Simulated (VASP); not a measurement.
SrFeO3:

```
Fe O Sr
1.0
     3.90760    0.00000    0.00000
     0.00000    3.90760    0.00000
     0.00000    0.00000    3.90760
Fe O Sr
1 3 1
Direct
  0.50000 0.50000 0.50000
  0.50000 0.50000 0.00000
  0.00000 0.50000 0.50000
  0.50000 0.00000 0.50000
  0.00000 0.00000 0.00000
```

```yaml
Program: VASP 6.6.1
Task: relaxation of cell and atoms
Functional: r2SCAN
Potentials_or_basis: VASP PAW PBE potentials, release 64 (Fe, O, Sr_sv)
Cutoff: 660 eV
k_mesh: 5 × 5 × 5
Occupations: fermi-dirac, width 0.1 eV
Spin: no spin polarisation
```

At the start: pressure -16.3 GPa; volume 11.93 Å³/atom.

Problem. Where does the relaxation end?

Solution. Over 6 steps the energy falls by 68.5 meV/atom and the volume is 10.72 Å³/atom (-10.2 %); space group Pm-3m (No. 221, to 0.1 Å) before and after.

The path:
```
step  energy change (eV)  largest force (eV/Å)  pressure (GPa)  volume (Å³)
   1              0.0000                0.0000          -16.28        59.67
   2             -0.1563                0.0000           16.87        49.80
   3             -0.3423                0.0000           -0.16        53.63
   4             -0.3422                0.0000            0.27        53.51
   5             -0.3423                0.0000           -0.19        53.64
   6             -0.3423                0.0000           -0.01        53.58
```

Final structure:
```yaml
crystal:
  lattice:
    - [3.76995, 0.00000, 0.00000]
    - [0.00000, 3.76995, 0.00000]
    - [0.00000, 0.00000, 3.76995]
  atoms:
    - { symbol: Fe, position: [0.50000, 0.50000, 0.50000] }
    - { symbol: O, position: [0.50000, 0.50000, 0.00000] }
    - { symbol: O, position: [0.00000, 0.50000, 0.50000] }
    - { symbol: O, position: [0.50000, 0.00000, 0.50000] }
    - { symbol: Sr, position: [0.00000, 0.00000, 0.00000] }
```

Caveat: the PAW data sets were made with another functional, which shifts forces and pressure a little; the run has no spin polarisation.

The r2SCAN cell relaxation behind this (5 atoms in its input) took 4.6 min (wall time) on one MPI rank of Intel Xeon 8481C. The command was `mpirun -np 1 vasp_std > vasp.out`. The host was shared with other jobs.
